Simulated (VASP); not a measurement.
## Pd3PtSe4: relaxation of cell and atoms with PBE

Crystal: Pd3PtSe4.

```xyz
16
Lattice="6.8275 0.0000 0.0000 0.0000 6.8275 0.0000 0.0000 0.0000 7.0640" Properties=species:S:1:pos:R:3 pbc="T T T"
Pd    1.7777    3.6342    3.5320
Pd    5.0499    3.1933    3.5320
Pd    3.6342    5.0499    0.0000
Pd    3.1933    1.7777    0.0000
Pd    0.0000    0.0000    5.2980
Pd    0.0000    0.0000    1.7660
Pt    0.0000    3.4138    0.0000
Pt    3.4138    0.0000    3.5320
Se    1.3121    2.1149    5.4588
Se    1.3121    2.1149    1.6052
Se    5.5154    4.7127    1.6052
Se    5.5154    4.7127    5.4588
Se    2.1149    5.5154    1.9268
Se    2.1149    5.5154    5.1372
Se    4.7127    1.3121    5.1372
Se    4.7127    1.3121    1.9268
```

```yaml
Program: VASP 6.6.1
Task: relaxation of cell and atoms
Functional: PBE
Potentials_or_basis: VASP PAW PBE potentials, release 64 (Pd, Pt, Se)
Cutoff: 500 eV
k_mesh: 6 × 6 × 6
Occupations: gaussian, width 0.1 eV
Spin: no spin polarisation
Dipole_correction: no
Further_INCAR_settings: ALGO = Normal; EDIFF = 1e-07; IBRION = 2; EDIFFG = -0.01; NSW = 100; ISIF = 3
```

```json
{
  "Relaxed volume": "20.56 Å³/atom",
  "Relaxed cell": "a = 6.844 Å, b = 6.844 Å, c = 7.022 Å, α = 90.00°, β = 90.00°, γ = 90.00°",
  "Space group after relaxing (to 0.1 Å)": "P4_2/m (No. 84)",
  "Energy gained by relaxing": "0.3 meV/atom",
  "Ionic steps": "10",
  "Pressure after relaxing": "0.0 GPa",
  "Largest force after relaxing": "0.008 eV/Å",
  "Band gap on the k mesh": "zero (bands 64 and 65 overlap by 0.23 eV)"
}
```

Forces in eV/Å, atoms in the order of the input:
```
Pd  -0.008  0.003  0.000
Pd   0.008 -0.003  0.000
Pd   0.003  0.008  0.000
Pd  -0.003 -0.008  0.000
Pd   0.000  0.000  0.000
Pd   0.000  0.000  0.000
Pt   0.000  0.000  0.000
Pt   0.000  0.000  0.000
Se   0.004  0.005  0.000
Se   0.004  0.005  0.000
Se  -0.004 -0.005  0.000
Se  -0.004 -0.005  0.000
Se   0.005 -0.004  0.000
Se   0.005 -0.004  0.000
Se  -0.005  0.004  0.000
Se  -0.005  0.004  0.000
```

The path:
```
step  energy change (eV)  largest force (eV/Å)  pressure (GPa)  volume (Å³)
   1              0.0000                0.0424           -0.06       329.29
   2             -0.0026                0.0350            0.03       328.94
   3             -0.0032                0.0453            0.10       328.68
   4             -0.0037                0.0253           -0.12       329.28
   5             -0.0038                0.0264           -0.08       329.18
   6             -0.0041                0.0176            0.02       328.85
   7             -0.0041                0.0187            0.03       328.81
   8             -0.0042                0.0153            0.00       328.92
   9             -0.0043                0.0122           -0.04       329.04
  10             -0.0043                0.0083            0.00       328.93
```

Final structure:
```cif
data_structure
_symmetry_space_group_name_H-M 'P 1'
_symmetry_Int_Tables_number 1
_cell_length_a 6.8444
_cell_length_b 6.8444
_cell_length_c 7.0216
_cell_angle_alpha 90.000
_cell_angle_beta 90.000
_cell_angle_gamma 90.000
_cell_volume 328.93
loop_
_atom_site_label
_atom_site_type_symbol
_atom_site_fract_x
_atom_site_fract_y
_atom_site_fract_z
_atom_site_occupancy
Pd1 Pd 0.25906 0.53182 0.50000 1
Pd2 Pd 0.74094 0.46818 0.50000 1
Pd3 Pd 0.53182 0.74094 0.00000 1
Pd4 Pd 0.46818 0.25906 0.00000 1
Pd5 Pd 0.00000 0.00000 0.75000 1
Pd6 Pd 0.00000 0.00000 0.25000 1
Pt1 Pt 0.00000 0.50000 0.00000 1
Pt2 Pt 0.50000 0.00000 0.50000 1
Se1 Se 0.19225 0.30878 0.77239 1
Se2 Se 0.19225 0.30878 0.22761 1
Se3 Se 0.80775 0.69122 0.22761 1
Se4 Se 0.80775 0.69122 0.77239 1
Se5 Se 0.30878 0.80775 0.27239 1
Se6 Se 0.30878 0.80775 0.72761 1
Se7 Se 0.69122 0.19225 0.72761 1
Se8 Se 0.69122 0.19225 0.27239 1
```

Levels at points of the mesh, in eV from the Fermi level:
```csv
k point,band 60,band 61,band 62,band 63,band 64,band 65,band 66,band 67,band 68,band 69
"(0.00, 0.00, 0.00)",-0.72,-0.54,-0.33,-0.33,-0.27,-0.25,2.31,2.40,2.40,2.51
"(0.50, 0.00, 0.00)",-0.43,-0.35,-0.34,-0.23,-0.06,1.10,1.24,1.48,1.54,2.38
"(0.50, 0.50, 0.00)",-0.79,-0.79,-0.57,-0.27,-0.27,0.85,0.94,1.21,1.87,1.87
"(0.00, 0.00, 0.50)",-0.45,-0.41,-0.41,-0.03,-0.03,0.85,0.85,1.59,1.59,2.28
"(0.50, 0.00, 0.50)",-0.66,-0.61,-0.58,-0.31,-0.17,0.41,0.83,1.46,1.48,1.53
"(0.50, 0.50, 0.50)",-0.50,-0.40,-0.40,-0.24,-0.24,0.49,0.49,0.68,0.68,0.77
```

It took 76 min on 4 MPI ranks on Oxide Virtual Turin-like Processor (shared host), peak memory 0.95 GiB a rank.

Caveat: spin-orbit coupling is left out, which moves the levels of the heavy elements.
